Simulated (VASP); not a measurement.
The system is SrTiO3.

```
Sr Ti O
1.0
     3.90685    0.00000    0.00000
     0.00000    3.90685    0.00000
     0.00000    0.00000    3.90685
Sr Ti O
1 1 3
Direct
  0.00000 0.00000 0.00000
  0.50000 0.50000 0.50000
  0.50000 0.00000 0.50000
  0.50000 0.50000 0.00000
  0.00000 0.50000 0.50000
```

Base run:

* Program: VASP 6.6.1
* Functional: HSE06
* Potentials or basis: VASP PAW PBE potentials, release 64 (Sr_sv, Ti_sv, O)
* Cutoff: 520 eV
* k mesh: 4 × 4 × 4
* Occupations: gaussian, width 0.01 eV
* Spin: no spin polarisation

Its results: band gap on the k mesh 3.29 eV (least direct gap 3.67 eV); pressure -1.1 GPa.

Question: The run is repeated on the same cell with these changes: functional from HSE06 to PBE0; further incar settings from ALGO = Normal; EDIFF = 1e-07; NBANDS = 28 to ALGO = Normal; EDIFF = 1e-06; NBANDS = 28. What comes out?

Answer: Band gap on the k mesh 4.05 eV (least direct gap 4.43 eV); pressure -1.3 GPa.

Caveats: the PAW data sets were made with another functional, which shifts forces and pressure a little.

A k mesh can miss the band edges.

Wall times with 5 atoms in the input: PBE0 single point, 18 min; HSE06 single point, 22 min. They ran on one MPI rank of Intel Xeon 8481C. Launch command: `mpirun -np 1 vasp_std > vasp.out`. This isn't a like-for-like benchmark. The hosts were shared with other jobs.
